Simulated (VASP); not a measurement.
# GaP in VASP: notebook

Runs on GaP. Level: PBE+D3(BJ). Tasks: single point.

Program: VASP 6.6.1. These are calculated values, not measurements. Logs are shortened: lines on timing, memory, paths and dates and some standing lists are left out, and cuts for length are marked.

### 1 The cell of the first run

The cell holds a slab with vacuum, 4 atoms: a = 3.881 Å, b = 3.881 Å, c = 18.294 Å, α = 90.00°, β = 90.00°, γ = 120.00°.

### 2 Single point, PBE+D3(BJ) (layers slid over each other)

INCAR

```
SYSTEM = GaP
PREC = Accurate
ENCUT = 400
EDIFF = 1E-6
ISMEAR = 0
SIGMA = 0.05
LREAL = .FALSE.
LASPH = .TRUE.
NELM = 120
ALGO = Normal
ISIF = 2
LWAVE = .FALSE.
LCHARG = .TRUE.
LDIPOL = .TRUE.
IDIPOL = 3
DIPOL = 0.5 0.5 0.360
GGA = PE
IVDW = 12
LELF = .TRUE.
LVHAR = .TRUE.
LVACPOTAV = .TRUE.
NBANDS = 26
GGA_COMPAT = .FALSE.
NELMDL = -8
```

KPOINTS

```
regular mesh
0
G
  9 9 1
  0 0 0
```

POSCAR

```
GaP
1.0
    3.8812078748      0.0000000000      0.0000000000
   -1.9406039374      3.3612246170      0.0000000000
    0.0000000000      0.0000000000     18.2936109799
Ga P
2 2
Direct
    0.3333333333      0.6666666667      0.2676784532
    1.1111111111     -0.1111111111      0.4730400679
    0.6666666667      0.3333333333      0.2459875202
    0.7777777778      0.2222222222      0.4513491349
```

Potentials or basis: VASP PAW PBE potentials, release 64 (Ga_d, P).

On the command line:

```sh
$ cat potpaw_PBE.64/Ga_d/POTCAR potpaw_PBE.64/P/POTCAR > POTCAR
$ mpirun -np 1 vasp_std > vasp.out
```

OUTCAR:

```text
SYSTEM = GaP
   PREC = Accurate
   ENCUT = 400
   EDIFF = 1E-6
   ISMEAR = 0
   LREAL = .FALSE.
   LASPH = .TRUE.
   NELM = 120
   ISIF = 2
   GGA = PE
   IVDW = 12
   NELMDL = -8
 IVDW          = 12

 ion  position               nearest neighbor table
   1  0.333  0.667  0.268-   3 2.28   3 2.28   3 2.28
   2  0.111  0.889  0.473-   4 2.28   4 2.28   4 2.28
   3  0.667  0.333  0.246-   1 2.28   1 2.28   1 2.28
   4  0.778  0.222  0.451-   2 2.28   2 2.28   2 2.28

  LATTYP: Found a hexagonal cell.
 ALAT       =     3.8812078748
 C/A-ratio  =     4.7133808778

  Lattice vectors:

 A1 = (   3.8812078748,   0.0000000000,   0.0000000000)
 A2 = (  -1.9406039374,   3.3612246170,   0.0000000000)
 A3 = (   0.0000000000,   0.0000000000,  18.2936109799)

Analysis of symmetry for initial positions (statically):
=====================================================================
 Subroutine PRICEL returns:
 Original cell was already a primitive cell.

 Routine SETGRP: Setting up the symmetry group for a
 hexagonal supercell.

 Subroutine GETGRP returns: Found  2 space group operations
 (whereof  2 operations were pure point group operations)
 out of a pool of 24 trial point group operations.

The static configuration has the point symmetry C_1h.

Analysis of symmetry for dynamics (positions and initial velocities):
=====================================================================
 Subroutine PRICEL returns:
 Original cell was already a primitive cell.

 Routine SETGRP: Setting up the symmetry group for a
 hexagonal supercell.

 Subroutine GETGRP returns: Found  2 space group operations
 (whereof  2 operations were pure point group operations)
 out of a pool of 24 trial point group operations.

The dynamic configuration has the point symmetry C_1h.

 Subroutine INISYM returns: Found  2 space group operations
 (whereof  2 operations are pure point group operations),
 and found     1 'primitive' translations

----------------------------------------------------------------------------------------

                                     Primitive cell

  volume of cell :     238.6513

  direct lattice vectors                    reciprocal lattice vectors
     3.881207875  0.000000000  0.000000000     0.257651750  0.148755307  0.000000000
    -1.940603937  3.361224617  0.000000000     0.000000000  0.297510614  0.000000000
     0.000000000  0.000000000 18.293610980     0.000000000  0.000000000  0.054663893

  length of vectors
     3.881207875  3.881207875 18.293610980     0.297510614  0.297510614  0.054663893

[... 82 lines left out ...]
   NELM   =    120;   NELMIN=  2; NELMDL= -8     # of ELM steps
   EDIFF  = 0.1E-05   stopping-criterion for ELM
   LREAL  =      F    real-space projection
[... 7 lines left out ...]
   TEBEG  =    0.0;   TEEND  =   0.0 temperature during run
   PSTRESS=    0.0 pullay stress
   NELECT =      36.0000    total number of electrons
   NUPDOWN=      -1.0000    fix difference up-down
   EMIN   =  10.00;   EMAX   =-10.00  energy-range for DOS
   EFERMI =   0.00;   METHOD = LEGACY
   ISMEAR =     0;   SIGMA  =   0.05  broadening in eV -4-tet -1-fermi 0-gaus
   EFERMI_NEDOS =   21; number of points for ismear=-14 and -15
   IALGO  =     38    algorithm
   IMIX   =      4    mixing-type and parameters
     AMIX     =   0.40;   BMIX     =  1.00
     AMIX_MAG =   1.60;   BMIX_MAG =  1.00
  volume/ion in A,a.u.               =      59.66       402.62
  Fermi-wavevector in a.u.,A,eV,Ry     =   0.871474  1.646847 10.333172  0.759467
  Thomas-Fermi vector in A             =   1.990587
   LORBIT       =      0    0 simple, 1 ext, 2 COOP (PROOUT), +10 PAW based schemes
   GGA     = PE    functional components
   LHFCALC =     F    Hartree Fock is set to
   AEXX    =    0.0000 exact exchange contribution
   IVDW    =    12    specifies the selected vdW correction
   LEPSILON=     F    determine dielectric tensor
   LRPA    =     F    only Hartree local field effects (RPA)
 non-spin polarized calculation
 Gauss-broadening in eV      SIGMA  =   0.05
  energy-cutoff  :      400.00
  volume of cell :      238.65
 maximum number of plane-waves:      4367
 NGX is ok and might be reduce to    28
   NGX = 13   NGY = 13   NGZ = 59

 number of electron      35.9999993 magnetization

 dipolmoment           0.000000      0.000000     -0.100742 electrons x Angstroem

 Free energy of the ion-electron system (eV)
  ---------------------------------------------------
  ext. energy  EPLUGINS =         0.00000000
  ---------------------------------------------------
  free energy    TOTEN  =       -16.42933141 eV

  energy without entropy =      -16.42933141  energy(sigma->0) =      -16.42933141

 E-fermi :  -1.3251     XC(G=0):  -4.2095

 val. band max:       -1.5646682859   @ k =   0.3333   0.3333   0.0000
 cond. band min:      -0.7206111034   @ k =   0.0000   0.0000   0.0000
 fundamental gap:      0.8440571825
 Fermi energy:        -1.3251351119

 k-point     1 :       0.0000    0.0000    0.0000
  band No.  band energies     occupation
      1     -16.9759      2.00000
      2     -16.8475      2.00000
      3     -16.8463      2.00000
      4     -16.7856      2.00000
      5     -16.7825      2.00000
      6     -16.3416      2.00000
[... 685 lines left out ...]
     25       4.8898      0.00000
     26       5.2858      0.00000

 [... further k-points ...]

------------------------ aborting loop because EDIFF is reached ----------------------------------------

 Edisp (eV)   -0.74955

 E8    (eV) :    -0.3295

  FORCE on cell =-STRESS in cart. coord.  units (eV):
  Direction    XX          YY          ZZ          XY          YZ          ZX
  --------------------------------------------------------------------------------------
  -------------------------------------------------------------------------------------
  Total      -0.42101    -0.36853     0.42136     0.04545    -0.19585     0.33923
  in kB      -2.82644    -2.47409     2.82880     0.30515    -1.31484     2.27738
  external pressure =       -0.82 kB  Pullay stress =        0.00 kB

 VOLUME and BASIS-vectors are now :
 -----------------------------------------------------------------------------
  energy-cutoff  :      400.00
  volume of cell :      238.65
      direct lattice vectors                 reciprocal lattice vectors
     3.881207875  0.000000000  0.000000000     0.257651750  0.148755307  0.000000000
    -1.940603937  3.361224617  0.000000000     0.000000000  0.297510614  0.000000000
     0.000000000  0.000000000 18.293610980     0.000000000  0.000000000  0.054663893

 POSITION                                       TOTAL-FORCE (eV/Angst)
 -----------------------------------------------------------------------------------
     -0.00000      2.24082      4.89681         0.046639     -0.026927      0.021338
     -1.29374      2.98776      8.65361        -0.060532      0.034948      0.108927
      1.94060      1.12041      4.50000        -0.137815      0.079568     -0.151494
      2.58747      0.74694      8.25681         0.151708     -0.087588      0.021229
 -----------------------------------------------------------------------------------
    total drift:                               -0.001159      0.000668     -0.000866

  FREE ENERGIE OF THE ION-ELECTRON SYSTEM (eV)
  ---------------------------------------------------
  free  energy   TOTEN  =       -17.1788826245 eV

  energy  without entropy=      -17.1788826245  energy(sigma->0) =      -17.17888262

 vacuum level on the upper side and lower side of the slab         2.596         3.992
```

OSZICAR:

```text
N       E                     dE             d eps       ncg     rms          rms(c)
DAV:   1     0.205527008338E+03    0.20553E+03   -0.14536E+04  1396   0.115E+03
DAV:   2     0.606664736393E+01   -0.19946E+03   -0.19263E+03  1542   0.274E+02
DAV:   3    -0.163549453462E+02   -0.22422E+02   -0.22262E+02  1634   0.993E+01
[... 16 lines left out ...]
DAV:  20    -0.164292387040E+02   -0.70952E-04   -0.25631E-06  1296   0.912E-03    0.308E-03
DAV:  21    -0.164293100262E+02   -0.71322E-04   -0.38485E-06  1200   0.549E-03    0.138E-03
DAV:  22    -0.164293224196E+02   -0.12393E-04   -0.44269E-07  1144   0.264E-03    0.903E-04
DAV:  23    -0.164293310473E+02   -0.86277E-05   -0.75857E-07  1092   0.227E-03    0.238E-04
DAV:  24    -0.164293314133E+02   -0.36603E-06   -0.17682E-08  1272   0.916E-04
   1 F= -.17178883E+02 E0= -.17178883E+02  d E =-.751075E-13
```

stdout:

```text
POSCAR found type information on POSCAR GaP
 POSCAR found :  2 types and       4 ions
 scaLAPACK will be used
 LDA part: xc-table for (Slater+PW92), standard interpolation
 POSCAR, INCAR and KPOINTS ok, starting setup
 FFT: planning ... GRIDC
 FFT: planning ... GRID_SOFT
 FFT: planning ... GRID
 WAVECAR not read
 entering main loop
 -----------------------------------------------------------------------------
|                                                                             |
|           W    W    AA    RRRRR   N    N  II  N    N   GGGG   !!!           |
|           W    W   A  A   R    R  NN   N  II  NN   N  G    G  !!!           |
|           W    W  A    A  R    R  N N  N  II  N N  N  G       !!!           |
|           W WW W  AAAAAA  RRRRR   N  N N  II  N  N N  G  GGG   !            |
|           WW  WW  A    A  R   R   N   NN  II  N   NN  G    G                |
|           W    W  A    A  R    R  N    N  II  N    N   GGGG   !!!           |
|                                                                             |
|     Did not find any points to average over, which means that no vacuum     |
|     field-free region was found. Please increase the size of  your cell     |
|     in the dimension of the dipole correction to obtain accurate            |
|     workfunction values.                                                    |
|                                                                             |
 -----------------------------------------------------------------------------
```

Wall time 3.7 min (1 thread of Intel Xeon 8481C, shared host); peak memory 0.34 GiB.

What came out:

```yaml
Free_energy: -17.1789 eV
Largest_force: 0.220 eV/Å
Band_gap_on_the_k_mesh: 0.84 eV (least direct gap 1.06 eV)
Dispersion_energy_per_atom: -0.187 eV
```

Forces in eV/Å, atoms in the order of the input:
```
Ga   0.047 -0.027  0.021
Ga  -0.061  0.035  0.109
P   -0.138  0.080 -0.151
P    0.152 -0.088  0.021
```

Levels at points of the mesh, in eV from the valence-band top:
```tsv
k point	band 14	band 15	band 16	band 17	band 18	band 19	band 20	band 21	band 22	band 23
(0.00, 0.00, 0.00)	-2.05	-1.37	-1.34	-0.67	-0.67	0.84	1.55	3.01	3.93	3.94
```

Caveat: the cell differs from its parent crystal (layers slid over each other).

### 3 Single point, PBE+D3(BJ) (layers slid over each other)

INCAR

```
PREC = Accurate ; ENCUT = 400
EDIFF = 1E-6 ; ISMEAR = 0
SIGMA = 0.05 ; LREAL = F
LASPH = T ; NELM = 120
ALGO = Normal ; ISIF = 2
LWAVE = F ; LCHARG = F
LDIPOL = T ; IDIPOL = 3
DIPOL = 0.5 0.5 0.360 ; GGA = PE
IVDW = 12 ; NBANDS = 26
GGA_COMPAT = F ; NELMDL = -8
```

KPOINTS

```
Automatic mesh
0
Gamma
  9 9 1
```

POSCAR

```
GaP
1.0
    3.8812078748      0.0000000000      0.0000000000
   -1.9406039374      3.3612246170      0.0000000000
    0.0000000000      0.0000000000     18.2936109799
Ga P
2 2
Direct
    0.3333333333      0.6666666667      0.2676784532
    0.8888888889      0.1111111111      0.4730400679
    0.6666666667      0.3333333333      0.2459875202
    0.5555555556      0.4444444444      0.4513491349
```

Potentials or basis: VASP PAW PBE potentials, release 64 (Ga_d, P).

On the command line:

```sh
$ cat potpaw_PBE.64/Ga_d/POTCAR potpaw_PBE.64/P/POTCAR > POTCAR
$ mpirun -np 1 vasp_std > vasp.out
```

Run time: 4.3 min. Hardware: 1 thread of Intel Xeon 8481C, shared host; peak memory 0.35 GiB.

It converged, with:

- Free energy: -17.1849 eV
- Largest force: 0.208 eV/Å
- Band gap on the k mesh: 0.84 eV (least direct gap 1.11 eV)
- Dispersion energy per atom: -0.187 eV

Forces in eV/Å, atoms in the order of the input:
```
Ga  -0.005  0.003  0.038
Ga   0.031 -0.018  0.098
P    0.116 -0.067 -0.159
P   -0.143  0.082  0.023
```

Levels at points of the mesh, in eV from the valence-band top:
```csv
k point,band 14,band 15,band 16,band 17,band 18,band 19,band 20,band 21,band 22,band 23
"(0.00, 0.00, 0.00)",-2.02,-1.39,-1.38,-0.62,-0.62,0.84,1.60,2.98,3.91,3.92
```

Caveat: the cell differs from its parent crystal (layers slid over each other).

### 4 Single point, PBE+D3(BJ) (layers slid over each other)

INCAR

```
SYSTEM = GaP
PREC = Accurate ; ENCUT = 400
EDIFF = 1E-6 ; ISMEAR = 0
SIGMA = 0.05 ; LREAL = .False.
LASPH = .True. ; NELM = 120
ALGO = Normal ; ISIF = 2
LWAVE = .False. ; LCHARG = .False.
LDIPOL = .True. ; IDIPOL = 3
DIPOL = 0.5 0.5 0.392 ; GGA = PE
IVDW = 12 ; NBANDS = 26
GGA_COMPAT = .False. ; NELMDL = -8
```

KPOINTS

```
regular mesh
0
Gamma
  9 9 1
  0 0 0
```

POSCAR

```
GaP
1.0
    3.8812078748      0.0000000000      0.0000000000
   -1.9406039374      3.3612246170      0.0000000000
    0.0000000000      0.0000000000     18.2936109799
Ga P
2 2
Direct
    0.3333333333      0.6666666667      0.2676784532
    0.8888888889      0.1111111111      0.5386367399
    0.6666666667      0.3333333333      0.2459875202
    0.5555555556      0.4444444444      0.5169458069
```

On the command line:

```sh
$ cat potpaw_PBE.64/Ga_d/POTCAR potpaw_PBE.64/P/POTCAR > POTCAR
$ mpirun -np 1 vasp_std > vasp.out
```

Wall time 3.1 min (1 thread of Intel Xeon 8481C, shared host); peak memory 0.34 GiB.

It converged, with:

* Free energy: -17.1445 eV
* Largest force: 0.052 eV/Å
* Band gap on the k mesh: 0.97 eV (least direct gap 1.38 eV)
* Dispersion energy per atom: -0.155 eV

Forces in eV/Å, atoms in the order of the input:
```
Ga   0.001  0.000  0.052
Ga   0.003 -0.002 -0.023
P    0.007 -0.004  0.019
P   -0.010  0.006 -0.048
```

Levels at points of the mesh, in eV from the valence-band top:
```
           k point  band 16  band 17  band 18  band 19  band 20  band 21
(0.00, 0.00, 0.00)    -1.22    -0.43    -0.43     0.97     1.76     2.98
```

Caveat: the cell differs from its parent crystal (layers slid over each other).

### 5 Summary

| cell | gap on the mesh (eV) | largest force (eV/Å) |
| --- | --- | --- |
| as given, atomic positions A | 0.84 | 0.22 |
| as given, atomic positions B | 0.84 | 0.21 |
| as given, atomic positions C | 0.97 | 0.05 |

Alike in all rows: task single point; level PBE+D3(BJ); potentials or basis VASP PAW PBE potentials, release 64 (Ga_d, P); no spin polarisation; k mesh 9 × 9 × 1; cutoff (eV) 400; smearing gaussian 0.05 eV.

Total energies depend on the potentials used, so only differences within one code and one set of settings carry meaning.
